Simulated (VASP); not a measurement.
# Ag (C2) in VASP: single point with LDA

Aim: the single point of Ag with LDA.

Everything below comes from runs of VASP 6.6.1. Logs are shortened: lines on timing, memory, paths and dates and some standing lists are left out, and cuts for length are marked.

### Step 1. The cell of the first run

The structure is monoclinic, space group C2 (No. 5). Conventional cell: a = 6.623 Å, b = 9.366 Å, c = 5.735 Å, α = 90.00°, β = 125.26°, γ = 90.00°. Within 3.8 Å of Ag (site symmetry 2) lie 12 Ag at 2.87 to 3.72 Å. Within 3.8 Å of Ag (site symmetry 1) lie 12 Ag at 2.85 to 3.78 Å. Ag (site symmetry 1) has 12 Ag at 2.87 to 3.72 Å within 3.8 Å. Ag (site symmetry 2) has 12 Ag at 2.86 to 3.78 Å within 3.8 Å. Ag (site symmetry 2) has 12 Ag at 2.85 to 3.50 Å within 3.8 Å.

### Step 2. Single point, LDA

The input, INCAR:

```
SYSTEM = Ag
PREC = Accurate
ENCUT = 400
EDIFF = 1E-6
ISMEAR = 0
SIGMA = 0.05
LREAL = .False.
LASPH = .True.
NELM = 120
ALGO = Normal
ISIF = 2
LWAVE = .False.
LCHARG = .False.
GGA = CA
NBANDS = 48
GGA_COMPAT = .False.
```

The input, KPOINTS:

```
regular mesh
0
Gamma
  2 2 2
  0 0 0
```

The input, POSCAR:

```
Ag
1.0
   -3.3113080000      3.3113080000      3.3113080000
    3.3113080000     -3.3113080000      3.3113080000
    3.3113080000      3.3113080000     -3.3113080000
Ag
7
Direct
   -0.0286697885     -0.0573395770     -0.0286697885
   -0.0162748376      0.4622481509      0.0156237354
    0.0421105497      0.5440090442      0.5583163813
    0.5348474077      0.0696948155      0.0348474077
    0.4875654877     -0.0248690246      0.4875654877
    0.5018984945      0.5440090442     -0.0143073372
    0.4785229885      0.4622481509      0.4466244155
```

Potentials or basis: VASP PAW LDA potentials, release 64 (Ag).

Command:

```sh
cat potpaw_LDA.64/Ag/POTCAR > POTCAR
mpirun -np 1 vasp_std > vasp.out
```

OUTCAR:

```text
SYSTEM = Ag
   PREC = Accurate
   ENCUT = 400
   EDIFF = 1E-6
   ISMEAR = 0
   LREAL = .False.
   LASPH = .True.
   NELM = 120
   ISIF = 2
   GGA = CA

 ion  position               nearest neighbor table
   1  0.971  0.943  0.971-   2 2.87   7 2.87   7 2.88   2 2.88   4 2.93   4 2.93   6 2.94   3 2.94
                             5 3.31   5 3.31
   2  0.984  0.462  0.016-   5 2.85   4 2.86   1 2.87   3 2.87   1 2.88   5 2.90   6 2.91   3 2.92
                             6 2.92   7 3.08   7 3.57
   3  0.042  0.544  0.558-   4 2.87   2 2.87   4 2.89   7 2.91   2 2.92   7 2.92   1 2.94   6 2.94
                             5 3.16   5 3.50
   4  0.535  0.070  0.035-   7 2.86   2 2.86   3 2.87   6 2.87   6 2.89   3 2.89   5 2.90   5 2.90
                             1 2.93   1 2.93
   5  0.488  0.975  0.488-   7 2.85   2 2.85   2 2.90   7 2.90   4 2.90   4 2.90   3 3.16   6 3.16
                             1 3.31   1 3.31   6 3.50   3 3.50
   6  0.502  0.544  0.986-   4 2.87   7 2.87   4 2.89   2 2.91   7 2.92   2 2.92   1 2.94   3 2.94
                             5 3.16   5 3.50
   7  0.479  0.462  0.447-   5 2.85   4 2.86   1 2.87   6 2.87   1 2.88   5 2.90   3 2.91   6 2.92
                             3 2.92   2 3.08   2 3.57

  LATTYP: Found a body centered cubic cell.
 ALAT       =     6.6226160000

  Lattice vectors:

 A1 = (  -3.3113080000,   3.3113080000,   3.3113080000)
 A2 = (   3.3113080000,  -3.3113080000,   3.3113080000)
 A3 = (   3.3113080000,   3.3113080000,  -3.3113080000)

Analysis of symmetry for initial positions (statically):
=====================================================================
 Subroutine PRICEL returns:
 Original cell was already a primitive cell.

 Routine SETGRP: Setting up the symmetry group for a
 body centered cubic supercell.

 Subroutine GETGRP returns: Found  2 space group operations
 (whereof  2 operations were pure point group operations)
 out of a pool of 48 trial point group operations.

The static configuration has the point symmetry C_2 .

Analysis of symmetry for dynamics (positions and initial velocities):
=====================================================================
 Subroutine PRICEL returns:
 Original cell was already a primitive cell.

 Routine SETGRP: Setting up the symmetry group for a
 body centered cubic supercell.

 Subroutine GETGRP returns: Found  2 space group operations
 (whereof  2 operations were pure point group operations)
 out of a pool of 48 trial point group operations.

The dynamic configuration has the point symmetry C_2 .

 Subroutine INISYM returns: Found  2 space group operations
 (whereof  2 operations are pure point group operations),
 and found     1 'primitive' translations
[... 86 lines left out ...]
   EDIFF  = 0.1E-05   stopping-criterion for ELM
   LREAL  =      F    real-space projection
[... 7 lines left out ...]
   TEBEG  =    0.0;   TEEND  =   0.0 temperature during run
   PSTRESS=    0.0 pullay stress
   NELECT =      77.0000    total number of electrons
   NUPDOWN=      -1.0000    fix difference up-down
   EMIN   =  10.00;   EMAX   =-10.00  energy-range for DOS
   EFERMI =   0.00;   METHOD = LEGACY
   ISMEAR =     0;   SIGMA  =   0.05  broadening in eV -4-tet -1-fermi 0-gaus
   EFERMI_NEDOS =   21; number of points for ismear=-14 and -15
   IALGO  =     38    algorithm
   IMIX   =      4    mixing-type and parameters
     AMIX     =   0.40;   BMIX     =  1.00
     AMIX_MAG =   1.60;   BMIX_MAG =  1.00
  volume/ion in A,a.u.               =      20.75       140.01
  Fermi-wavevector in a.u.,A,eV,Ry     =   1.325009  2.503904 23.887053  1.755649
  Thomas-Fermi vector in A             =   2.454502
   LORBIT       =      0    0 simple, 1 ext, 2 COOP (PROOUT), +10 PAW based schemes
   GGA     = CA    functional components
   LHFCALC =     F    Hartree Fock is set to
   AEXX    =    0.0000 exact exchange contribution
   IVDW    =     0    specifies the selected vdW correction
   LEPSILON=     F    determine dielectric tensor
   LRPA    =     F    only Hartree local field effects (RPA)
 non-spin polarized calculation
 Gauss-broadening in eV      SIGMA  =   0.05
  energy-cutoff  :      400.00
  volume of cell :      145.23
 maximum number of plane-waves:      2659
 NGX is ok and might be reduce to    40

 number of electron      77.0000007 magnetization

 Free energy of the ion-electron system (eV)
  ---------------------------------------------------
  ext. energy  EPLUGINS =         0.00000000
  ---------------------------------------------------
  free energy    TOTEN  =       -23.15812636 eV

  energy without entropy =      -23.14799603  energy(sigma->0) =      -23.15306119

 E-fermi :   6.1176     XC(G=0): -11.3280

 val. band max:        6.0990899525   @ k =   0.0000   0.0000   0.0000
 cond. band min:       6.1232278784   @ k =   0.0000   0.0000   0.0000
 fundamental gap:      0.0241379259
 Fermi energy:         6.1176282121

 k-point     1 :       0.0000    0.0000    0.0000
  band No.  band energies     occupation
      1      -1.1227      2.00000
      2      -0.1173      2.00000
      3      -0.1125      2.00000
      4       0.0031      2.00000
      5       0.0257      2.00000
      6       0.0324      2.00000
[... 295 lines left out ...]
     47      12.5726      0.00000
     48      12.5890      0.00000

------------------------ aborting loop because EDIFF is reached ----------------------------------------

  FORCE on cell =-STRESS in cart. coord.  units (eV):
  Direction    XX          YY          ZZ          XY          YZ          ZX
  --------------------------------------------------------------------------------------
  -------------------------------------------------------------------------------------
  Total      -10.3863422    -10.3824468    -10.3863422     -0.3412622      0.3412623     -0.1470178
  in kB     -114.5814952   -114.5385211   -114.5814952     -3.7647840      3.7647847     -1.6218919
  external PRESSURE =    -114.5671705 kB  Pullay stress =       0.0000000 kB

 VOLUME and BASIS-vectors are now :
 -----------------------------------------------------------------------------
  energy-cutoff  :      400.00
  volume of cell :      145.23
      direct lattice vectors                 reciprocal lattice vectors
    -3.311308000  3.311308000  3.311308000     0.000000000  0.150997733  0.150997733
     3.311308000 -3.311308000  3.311308000     0.150997733  0.000000000  0.150997733
     3.311308000  3.311308000 -3.311308000     0.150997733  0.150997733  0.000000000

 POSITION                                       TOTAL-FORCE (eV/Angst)
 -----------------------------------------------------------------------------------
      3.12144      3.31131      3.12144        -0.006760     -0.000000     -0.006760
     -1.67504      1.77851      4.73633         0.001482     -0.003845      0.001013
      3.51070      0.18682      0.09207         0.006039     -0.003229      0.012099
     -1.42487      1.65565      1.88644         0.000019      0.000000      0.000019
      3.22896      0.00000      3.22896        -0.013892     -0.000000     -0.013892
      3.40337      3.12449      0.19939         0.012099      0.003229      0.006039
      1.42502      1.53280      1.63627         0.001013      0.003845      0.001482
 -----------------------------------------------------------------------------------
    total drift:                                0.000358     -0.000001      0.000358

  FREE ENERGIE OF THE ION-ELECTRON SYSTEM (eV)
  ---------------------------------------------------
  free  energy   TOTEN  =       -23.1581263599 eV

  energy  without entropy=      -23.1479960280  energy(sigma->0) =      -23.15306119
```

OSZICAR:

```text
N       E                     dE             d eps       ncg     rms          rms(c)
DAV:   1     0.438784253362E+03    0.43878E+03   -0.33028E+04   576   0.124E+03
DAV:   2    -0.142252880317E+02   -0.45301E+03   -0.43026E+03   608   0.308E+02
DAV:   3    -0.251032559492E+02   -0.10878E+02   -0.10786E+02   648   0.526E+01
DAV:   4    -0.251628226396E+02   -0.59567E-01   -0.59554E-01   632   0.390E+00
DAV:   5    -0.251636876694E+02   -0.86503E-03   -0.86500E-03   640   0.481E-01    0.114E+01
DAV:   6    -0.232441173478E+02    0.19196E+01   -0.74005E+00   600   0.171E+01    0.764E+00
DAV:   7    -0.231878645767E+02    0.56253E-01   -0.11494E-01   608   0.265E+00    0.435E+00
DAV:   8    -0.231589153145E+02    0.28949E-01   -0.23295E-02   656   0.136E+00    0.462E-01
DAV:   9    -0.231581518383E+02    0.76348E-03   -0.30371E-03   608   0.761E-01    0.824E-02
DAV:  10    -0.231581295171E+02    0.22321E-04   -0.40431E-04   656   0.993E-02    0.360E-02
DAV:  11    -0.231581256779E+02    0.38392E-05   -0.44613E-05   624   0.851E-02    0.221E-02
DAV:  12    -0.231581263599E+02   -0.68197E-06   -0.96042E-06   656   0.255E-02
   1 F= -.23158126E+02 E0= -.23153061E+02  d E =-.101303E-01
```

stdout:

```text
POSCAR found type information on POSCAR Ag
 POSCAR found :  1 types and       7 ions
 scaLAPACK will be used
 LDA part: xc-table for (Slater(with rela. corr.)+CA(PZ))
 , standard interpolation
 POSCAR, INCAR and KPOINTS ok, starting setup
 FFT: planning ... GRIDC
 FFT: planning ... GRID_SOFT
 FFT: planning ... GRID
 WAVECAR not read
 entering main loop
```

It took 32 s on 1 thread of Intel Xeon 8481C, shared host; peak memory 0.19 GiB.

Results:

- Free energy: -23.1581 eV
- Pressure: -11.5 GPa
- Largest force: 0.020 eV/Å
- Band gap on the k mesh: zero (an odd number of electrons rules out a gap without spin polarisation)

Forces on the atoms (eV/Å):
```
Ag  -0.007  0.000 -0.007
Ag   0.001 -0.004  0.001
Ag   0.006 -0.003  0.012
Ag   0.000  0.000  0.000
Ag  -0.014  0.000 -0.014
Ag   0.012  0.003  0.006
Ag   0.001  0.004  0.001
```

Caveat: the k points lie up to 0.67 Å⁻¹ apart, too coarse for converged energies and pressures of a metal.

The gap in the log of VASP goes by the Fermi energy; the results here count the filled bands.